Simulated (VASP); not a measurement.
# Zn (Fm-3m) in VASP: notebook

Zn is run at these levels: PBE; tasks: single point.

Program: VASP 6.6.1. These are calculated values, not measurements. Logs are shortened: lines on timing, memory, paths and dates and some standing lists are left out, and cuts for length are marked.

## (1) The cell of the first run

The structure is cubic, space group Fm-3m (No. 225). The conventional cell has a = 3.928 Å, b = 3.928 Å, c = 3.928 Å, α = 90.00°, β = 90.00°, γ = 90.00°. Within 3.7 Å of Zn (site symmetry m-3m) lie 12 Zn at 2.78 Å.

This isn't the form of Zn at room conditions, which is hcp.

## (2) Single point, PBE (15.15 Å³/atom)

Input file INCAR:

```
PREC = Accurate ; ENCUT = 500
EDIFF = 1E-6 ; ISMEAR = 0
SIGMA = 0.05 ; LREAL = False
LASPH = True ; NELM = 120
ALGO = Normal ; ISIF = 2
LWAVE = False ; LCHARG = False
GGA = PE ; NBANDS = 12
GGA_COMPAT = False
```

Input file KPOINTS:

```
Automatic mesh
0
Gamma
  18 18 18
```

Input file POSCAR:

```
Zn
1.0
    0.0000000000      1.9641137612      1.9641137612
    1.9641137612      0.0000000000      1.9641137612
    1.9641137612      1.9641137612      0.0000000000
Zn
1
Direct
    0.0000000000      0.0000000000      0.0000000000
```

Potentials or basis: VASP PAW PBE potentials, release 64 (Zn).

Run with:

```sh
> cat potpaw_PBE.64/Zn/POTCAR > POTCAR
> mpirun -np 1 vasp_std > vasp.out
```

OUTCAR:

```text
PREC = Accurate
   ENCUT = 500
   EDIFF = 1E-6
   ISMEAR = 0
   LREAL = False
   LASPH = True
   NELM = 120
   ISIF = 2
   GGA = PE

 ion  position               nearest neighbor table
   1  0.000  0.000  0.000-

  LATTYP: Found a face centered cubic cell.
 ALAT       =     3.9282275224

  Lattice vectors:

 A1 = (   0.0000000000,   1.9641137612,   1.9641137612)
 A2 = (   1.9641137612,   0.0000000000,   1.9641137612)
 A3 = (   1.9641137612,   1.9641137612,   0.0000000000)

Analysis of symmetry for initial positions (statically):
=====================================================================
 Subroutine PRICEL returns:
 Original cell was already a primitive cell.

 Routine SETGRP: Setting up the symmetry group for a
 face centered cubic supercell.

 Subroutine GETGRP returns: Found 48 space group operations
 (whereof 48 operations were pure point group operations)
 out of a pool of 48 trial point group operations.

The static configuration has the point symmetry O_h .

Analysis of symmetry for dynamics (positions and initial velocities):
=====================================================================
 Subroutine PRICEL returns:
 Original cell was already a primitive cell.

 Routine SETGRP: Setting up the symmetry group for a
 face centered cubic supercell.

 Subroutine GETGRP returns: Found 48 space group operations
 (whereof 48 operations were pure point group operations)
 out of a pool of 48 trial point group operations.

The dynamic configuration has the point symmetry O_h .

 Subroutine INISYM returns: Found 48 space group operations
 (whereof 48 operations are pure point group operations),
 and found     1 'primitive' translations

----------------------------------------------------------------------------------------

                                     Primitive cell

  volume of cell :      15.1541

  direct lattice vectors                    reciprocal lattice vectors
     0.000000000  1.964113761  1.964113761    -0.254567739  0.254567739  0.254567739
     1.964113761  0.000000000  1.964113761     0.254567739 -0.254567739  0.254567739
     1.964113761  1.964113761  0.000000000     0.254567739  0.254567739 -0.254567739

  length of vectors
     2.777676319  2.777676319  2.777676319     0.440924259  0.440924259  0.440924259

  position of ions in fractional coordinates (direct lattice)
     0.000000000  0.000000000  0.000000000

  ion indices of the primitive-cell ions
   primitive index   ion index
                 1           1

----------------------------------------------------------------------------------------

 KPOINTS: Automatic mesh

Automatic generation of k-mesh.
 Grid dimensions read from file:
 generate k-points for:   18   18   18

 Generating k-lattice:

  Cartesian coordinates                     Fractional coordinates (reciprocal lattice)
    -0.014142652  0.014142652  0.014142652     0.055555556  0.000000000  0.000000000
     0.014142652 -0.014142652  0.014142652     0.000000000  0.055555556  0.000000000
     0.014142652  0.014142652 -0.014142652     0.000000000  0.000000000  0.055555556

  Length of vectors
     0.024495792  0.024495792  0.024495792

  Shift w.r.t. Gamma in fractional coordinates (k-lattice)
     0.000000000  0.000000000  0.000000000

 Subroutine IBZKPT returns following result:
 ===========================================

 Found    195 irreducible k-points:

 Following reciprocal coordinates:
            Coordinates               Weight
  0.000000  0.000000  0.000000      1.000000
  0.055556  0.000000  0.000000      8.000000
  0.111111  0.000000  0.000000      8.000000
  0.166667  0.000000  0.000000      8.000000
  0.222222  0.000000  0.000000      8.000000
  0.277778  0.000000  0.000000      8.000000
[... 16 lines left out ...]
 -0.277778  0.055556  0.000000     24.000000
 -0.222222  0.055556  0.000000     24.000000
 [... further k-points ...]
   k-points           NKPTS =    195   k-points in BZ     NKDIM =    195   number of bands    NBANDS=     12
   number of dos      NEDOS =    301   number of ions     NIONS =      1
   total plane-waves  NPLWV =   8000
   dimension x,y,z NGX =    20 NGY =   20 NGZ =   20
   dimension x,y,z NGXF=    40 NGYF=   40 NGZF=   40
   ions per type =               1
   NGX,Y,Z   is equivalent  to a cutoff of  11.97, 11.97, 11.97 a.u.
   NGXF,Y,Z  is equivalent  to a cutoff of  23.94, 23.94, 23.94 a.u.
 SYSTEM =  unknown system
   PREC   = accura    normal or accurate (medium, high low for compatibility)
   ISTART =      0    job   : 0-new  1-cont  2-samecut
   ICHARG =      2    charge: 1-file 2-atom 10-const
   ISPIN  =      1    spin polarized calculation?
   LNONCOLLINEAR =      F non collinear calculations
   LSORBIT =      F    spin-orbit coupling
   LASPH  =      T    aspherical Exc in radial PAW
   ENCUT  =  500.0 eV  36.75 Ry    6.06 a.u.   5.06  5.06  5.06*2*pi/ulx,y,z
   NELM   =    120;   NELMIN=  2; NELMDL= -5     # of ELM steps
   EDIFF  = 0.1E-05   stopping-criterion for ELM
   LREAL  =      F    real-space projection
   EDIFFG = 0.1E-04   stopping-criterion for IOM
   NSW    =      0    number of steps for IOM
   IBRION =     -1    ionic relax: 0-MD 1-quasi-New 2-CG
   NFREE  =      0    steps in history (QN), initial steepest desc. (CG)
   ISIF   =      2    stress and relaxation
   ISYM   =      2    0-nonsym 1-usesym 2-fastsym
   POTIM  = 0.5000    time-step for ionic-motion
   TEBEG  =    0.0;   TEEND  =   0.0 temperature during run
   PSTRESS=    0.0 pullay stress
   NELECT =      12.0000    total number of electrons
   NUPDOWN=      -1.0000    fix difference up-down
   EMIN   =  10.00;   EMAX   =-10.00  energy-range for DOS
   EFERMI =   0.00;   METHOD = LEGACY
   ISMEAR =     0;   SIGMA  =   0.05  broadening in eV -4-tet -1-fermi 0-gaus
   EFERMI_NEDOS =   21; number of points for ismear=-14 and -15
   IALGO  =     38    algorithm
   IMIX   =      4    mixing-type and parameters
     AMIX     =   0.40;   BMIX     =  1.00
     AMIX_MAG =   1.60;   BMIX_MAG =  1.00
  volume/ion in A,a.u.               =      15.15       102.26
  Fermi-wavevector in a.u.,A,eV,Ry     =   1.514579  2.862139 31.211080  2.293950
  Thomas-Fermi vector in A             =   2.624218
   LORBIT       =      0    0 simple, 1 ext, 2 COOP (PROOUT), +10 PAW based schemes
   GGA     = PE    functional components
   LHFCALC =     F    Hartree Fock is set to
   AEXX    =    0.0000 exact exchange contribution
   IVDW    =     0    specifies the selected vdW correction
   LEPSILON=     F    determine dielectric tensor
   LRPA    =     F    only Hartree local field effects (RPA)
 non-spin polarized calculation
 Gauss-broadening in eV      SIGMA  =   0.05
  energy-cutoff  :      500.00
  volume of cell :       15.15
 maximum number of plane-waves:       397
   NGX = 11   NGY = 11   NGZ = 11

 number of electron      11.9999991 magnetization

 Free energy of the ion-electron system (eV)
  ---------------------------------------------------
  ext. energy  EPLUGINS =         0.00000000
  ---------------------------------------------------
  free energy    TOTEN  =        -1.08495776 eV

  energy without entropy =       -1.08481542  energy(sigma->0) =       -1.08488659

 E-fermi :   3.0376     XC(G=0): -11.5822

 val. band max:        2.9966941156   @ k =  -0.3889   0.4444   0.0556
 cond. band min:       3.0880682983   @ k =  -0.3333   0.3333   0.1667
 fundamental gap:      0.0913741827
 Fermi energy:         3.0375961821

 k-point     1 :       0.0000    0.0000    0.0000
  band No.  band energies     occupation
      1      -7.2714      2.00000
      2      -4.5329      2.00000
      3      -4.5329      2.00000
      4      -4.5329      2.00000
      5      -4.1526      2.00000
      6      -4.1526      2.00000
      7      21.3752      0.00000
      8      21.3752      0.00000
      9      21.3752      0.00000
     10      21.9910      0.00000
     11      24.1511      0.00000
     12      24.1511      0.00000

 k-point     2 :       0.0556    0.0000    0.0000
  band No.  band energies     occupation
      1      -7.1781      2.00000
      2      -4.5407      2.00000
      3      -4.5221      2.00000
      4      -4.5221      2.00000
      5      -4.1558      2.00000
      6      -4.1558      2.00000
      7      19.6347      0.00000
      8      21.0615      0.00000
      9      21.0615      0.00000
     10      21.8020      0.00000
     11      24.6229      0.00000
     12      24.6229      0.00000

 k-point     3 :       0.1111    0.0000    0.0000
  band No.  band energies     occupation
      1      -6.9021      2.00000
      2      -4.5586      2.00000
      3      -4.4942      2.00000
      4      -4.4942      2.00000
      5      -4.1615      2.00000
      6      -4.1615      2.00000
      7      16.9251      0.00000
      8      20.4505      0.00000
      9      20.4505      0.00000
     10      21.6920      0.00000
     11      25.7021      0.00000
     12      25.7021      0.00000

 k-point     4 :       0.1667    0.0000    0.0000
  band No.  band energies     occupation
      1      -6.4614      2.00000
      2      -4.5647      2.00000
      3      -4.4635      2.00000
      4      -4.4635      2.00000
      5      -4.1574      2.00000
      6      -4.1574      2.00000
      7      14.2312      0.00000
      8      19.8439      0.00000
      9      19.8439      0.00000
     10      21.5390      0.00000
     11      26.7398      0.00000
     12      26.8082      0.00000

 k-point     5 :       0.2222    0.0000    0.0000
  band No.  band energies     occupation
      1      -5.9172      2.00000
      2      -4.4920      2.00000
      3      -4.4502      2.00000
      4      -4.4502      2.00000
      5      -4.1268      2.00000
      6      -4.1268      2.00000
      7      11.6492      0.00000
      8      19.3306      0.00000
      9      19.3306      0.00000
     10      21.3444      0.00000
     11      25.6020      0.00000
     12      25.6020      0.00000
[... 228 lines left out ...]
      1      -5.2277      2.00000
      2      -4.5278      2.00000
      3      -4.5058      2.00000
      4      -3.9437      2.00000
      5      -3.9384      2.00000
      6      -1.6219      2.00000
      7       4.2226      0.00000
      8      16.7849      0.00000
      9      18.6935      0.00000
     10      20.3275      0.00000
     11      22.4021      0.00000
     12      23.6868      0.00000

 k-point    22 :      -0.3333    0.0556    0.0000
  band No.  band energies     occupation
      1      -5.2346      2.00000
      2      -4.5022      2.00000
      3      -4.4823      2.00000
      4      -4.0155      2.00000
      5      -4.0103      2.00000
      6      -2.8346      2.00000
      7       6.2731      0.00000
      8      16.7172      0.00000
      9      19.2968      0.00000
     10      20.8427      0.00000
     11      22.6135      0.00000
     12      23.8767      0.00000

 k-point    23 :      -0.2778    0.0556    0.0000
  band No.  band energies     occupation
      1      -5.3287      2.00000
      2      -4.4782      2.00000
      3      -4.4548      2.00000
      4      -4.1753      2.00000
      5      -4.0907      2.00000
      6      -3.7016      2.00000
      7       8.5033      0.00000
      8      16.8185      0.00000
      9      19.9062      0.00000
     10      21.3867      0.00000
     11      23.1638      0.00000
     12      24.1914      0.00000

 k-point    24 :      -0.2222    0.0556    0.0000
  band No.  band energies     occupation
      1      -5.6732      2.00000
      2      -4.5103      2.00000
      3      -4.4358      2.00000
      4      -4.4099      2.00000
      5      -4.1602      2.00000
      6      -4.0052      2.00000
      7      10.8931      0.00000
      8      17.0850      0.00000
      9      20.4868      0.00000
     10      21.8550      0.00000
     11      24.0625      0.00000
     12      24.6815      0.00000

 [... further k-points ...]

------------------------ aborting loop because EDIFF is reached ----------------------------------------

  FORCE on cell =-STRESS in cart. coord.  units (eV):
  Direction    XX          YY          ZZ          XY          YZ          ZX
  --------------------------------------------------------------------------------------
  -------------------------------------------------------------------------------------
  Total        0.0383249      0.0383249      0.0383249      0.0000000     -0.0000000     -0.0000000
  in kB        4.0519291      4.0519291      4.0519291      0.0000000     -0.0000000     -0.0000000
  external PRESSURE =       4.0519291 kB  Pullay stress =       0.0000000 kB

 VOLUME and BASIS-vectors are now :
 -----------------------------------------------------------------------------
  energy-cutoff  :      500.00
  volume of cell :       15.15
      direct lattice vectors                 reciprocal lattice vectors
     0.000000000  1.964113761  1.964113761    -0.254567739  0.254567739  0.254567739
     1.964113761  0.000000000  1.964113761     0.254567739 -0.254567739  0.254567739
     1.964113761  1.964113761  0.000000000     0.254567739  0.254567739 -0.254567739

 POSITION                                       TOTAL-FORCE (eV/Angst)
 -----------------------------------------------------------------------------------
      0.00000      0.00000      0.00000        -0.000000     -0.000000      0.000000
 -----------------------------------------------------------------------------------
    total drift:                                0.000000     -0.000000      0.000000

  FREE ENERGIE OF THE ION-ELECTRON SYSTEM (eV)
  ---------------------------------------------------
  free  energy   TOTEN  =        -1.0849577563 eV

  energy  without entropy=       -1.0848154184  energy(sigma->0) =       -1.08488659
```

Run time: 13 s. Hardware: 1 thread of Intel Xeon 8481C, shared host; peak memory 0.15 GiB.

What came out:

- Free energy: -1.0850 eV
- Pressure: 0.4 GPa
- Band gap on the k mesh: zero (bands 6 and 7 overlap by 3.02 eV)

## (3) Single point, PBE (15.19 Å³/atom)

This run uses another cell than the first one, of 15.19 Å³/atom.

Input file INCAR:

```
PREC = Accurate
ENCUT = 500
EDIFF = 1E-6
ISMEAR = 0
SIGMA = 0.05
LREAL = F
LASPH = T
NELM = 120
ALGO = Normal
ISIF = 2
LWAVE = F
LCHARG = F
GGA = PE
NBANDS = 12
GGA_COMPAT = F
```

KPOINTS is that of step 2.

Input file POSCAR:

```
Zn
1.0
    0.0000000000      1.9655130775      1.9655130775
    1.9655130775      0.0000000000      1.9655130775
    1.9655130775      1.9655130775      0.0000000000
Zn
1
Direct
    0.0000000000      0.0000000000      0.0000000000
```

Potentials or basis: VASP PAW PBE potentials, release 64 (Zn).

Run with:

```sh
> cat potpaw_PBE.64/Zn/POTCAR > POTCAR
> mpirun -np 1 vasp_std > vasp.out
```

It took 21 s on 1 thread of Intel Xeon (Emerald Rapids), shared host; peak memory 0.14 GiB.

The run converged. Its results:

```yaml
Free_energy: -1.0850 eV
Pressure: 0.2 GPa
Band_gap_on_the_k_mesh: zero (bands 6 and 7 overlap by 3.02 eV)
```

Levels at points of the mesh, in eV from the Fermi level:
| k point | band 2 | band 3 | band 4 | band 5 | band 6 | band 7 | band 8 | band 9 | band 10 | band 11 |
| --- | --- | --- | --- | --- | --- | --- | --- | --- | --- | --- |
| (0.00, 0.00, 0.00) | -7.57 | -7.57 | -7.57 | -7.19 | -7.19 | 18.31 | 18.31 | 18.31 | 18.94 | 21.08 |
| (0.50, 0.00, 0.00) | -7.57 | -7.57 | -6.91 | -6.91 | -2.84 | -1.33 | 15.29 | 15.29 | 17.48 | 18.99 |
| (0.50, 0.50, 0.00) | -8.18 | -6.92 | -6.83 | -6.83 | -0.94 | 1.78 | 8.48 | 8.48 | 12.12 | 13.28 |

The gap in the log of VASP goes by the Fermi energy; the results here count the filled bands.